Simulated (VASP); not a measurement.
Runs of VASP 6.6.1 on YbB2. The structure is that of space group P6/mmm (No. 191), or close to it. The cells are those of the table. 

```csv
task,cell,cutoff (eV),gap on the mesh (eV),pressure (GPa)
single point,"a = 3.199, b = 3.199, c = 3.801 Å, angles 90.0, 90.0, 120.0°, 3 atoms",520,none,(b)
relaxation of shape and atoms at fixed volume,"relaxed from a = 3.166, b = 3.166, c = 3.761 Å, angles 90.0, 90.0, 120.0°, 3 atoms",600,none,10.4
single point,"a = 3.258, b = 3.258, c = 3.892 Å, angles 90.0, 90.0, 120.0°, 3 atoms",520,none,-3.9
single point,"a = 3.229, b = 3.229, c = 3.846 Å, angles 90.0, 90.0, 120.0°, 3 atoms",520,none,3.0
relaxation of shape and atoms at fixed volume,"relaxed from a = 3.133, b = 3.133, c = 3.717 Å, angles 90.0, 90.0, 120.0°, 3 atoms",600,none,20.2
single point,"a = 3.167, b = 3.167, c = 3.758 Å, angles 90.0, 90.0, 120.0°, 3 atoms",520,none,(a)
single point,"a = 3.135, b = 3.135, c = 3.714 Å, angles 90.0, 90.0, 120.0°, 3 atoms",520,none,17.6
single point,"a = 3.287, b = 3.287, c = 3.935 Å, angles 90.0, 90.0, 120.0°, 3 atoms",520,none,-7.5
```

Alike in all rows: level PBE; potentials or basis VASP PAW PBE potentials, release 64 (Yb, B); no spin polarisation; k mesh 15 × 15 × 12; smearing gaussian 0.1 eV.

Q: Fill in the values left out.

A: (a) 10.7; (b) 5.1.

Caveats: spin-orbit coupling is left out, which moves the levels of the heavy elements; the cell stands under pressure (at least some runs); the cell stands under tension (at least some runs).

A k mesh can miss the band edges, and the runs leave out spin-orbit coupling on Yb.

A gap of «none» marks levels without a gap at the run's occupations.

Wall-clock times with 3 atoms in the input: PBE single point (6 runs), 5.3 to 7.5 min each; PBE cell relaxation (2 runs), 6.9 to 10 min each. They ran on one MPI rank of Intel Xeon 6975P-C (Granite Rapids). Launch command: `mpirun -np 1 vasp_std > vasp.out`. The times give a sense of scale, and aren't a controlled comparison. The hosts were shared with other jobs.
